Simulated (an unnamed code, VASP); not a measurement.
## Two plane-wave programs on In

```
CELL_PARAMETERS angstrom
1.63780 0.94558 8.78962
-1.63780 0.94558 8.78962
0.00000 -1.89116 8.78962
ATOMIC_POSITIONS crystal
In 0.00000 0.00000 0.00000
In 0.77055 0.77055 0.77055
In 0.22945 0.22945 0.22945
```

Alike in both runs: task single point; functional PBE; k mesh 15 × 15 × 15; occupations gaussian, width 0.1 eV; no spin polarisation.

|  | VASP | unnamed code |
| --- | --- | --- |
| version | VASP 6.6.1 | unnamed code |
| potentials or method | VASP PAW PBE potentials, release 64 (In_d) | scalar-relativistic, plane waves, PAW |
| plane-wave cutoff (eV) | 520 | 420 |
| valence electrons in the cell | 39 | 39 |

|  | VASP | unnamed code | unnamed code less VASP |
| --- | --- | --- | --- |
| gap on the k mesh at the Fermi level (eV) | none | none | - |
| pressure (GPa) | 1.3 | 1.3 | +0.02 |
| traceless stress, the component that is largest in VASP (GPa) | -0.77 | -0.76 | +0.013 |
| rms of the force components (eV/Å) | 0.150 | 0.150 | -0.0003 |

Atom by atom the forces differ by 0.000 eV/Å (rms over components). A gap of «none» marks a metal or a gap that the smearing closes.

How long it took:

- unnamed code: 38 s of wall time on 1 thread (processor not recorded), started by `dft run input.yaml --threads 1 --pin off --max-ram 1331MiB --backend cpu --events-out ev --progress --plain --runs-dir out`.

Each time is that of a single run on a host shared with other jobs, which can slow it. A time includes anything else that the run computed. The unnamed code was a development build. These times show the scale of the cost.
